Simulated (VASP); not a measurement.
A run of VASP 6.6.1:

Contents of INCAR:

```
ALGO = Normal
EDIFF = 1E-6
ENCUT = 520
GGA = PE
ISIF = 2
ISMEAR = 0
LASPH = True
LCHARG = False
LREAL = False
LWAVE = False
NBANDS = 16
NELM = 80
PREC = Accurate
SIGMA = 0.1
```

The input KPOINTS:

```
k-points
0
Gamma
  6 6 6
```

The input POSCAR:

```
LiRe2
1.0
    0.0000000000      2.7622190310      2.7622190310
    2.7622190310      0.0000000000      2.7622190310
    2.7622190310      2.7622190310      0.0000000000
Li Re
1 2
Direct
    0.0000000000      0.0000000000      0.0000000000
    0.2500000000      0.2500000000      0.2500000000
    0.7500000000      0.7500000000      0.7500000000
```

Potentials or basis: VASP PAW PBE potentials, release 64 (Li_sv, Re).

Launch:

```sh
$ cat potpaw_PBE.64/Li_sv/POTCAR potpaw_PBE.64/Re/POTCAR > POTCAR
$ mpirun -np 1 vasp_std > vasp.out
```

Hardware: 1 thread of Intel(R) Xeon(R) Platinum 8375C CPU @ 2.90GHz (Ice Lake) (shared host).

Question: Estimate the wall time of this run.

Answer: Run time: 20 s on 1 thread of Intel(R) Xeon(R) Platinum 8375C CPU @ 2.90GHz (Ice Lake) (shared host), peak memory 0.17 GiB. Counts: scf iterations 14, k points 16.
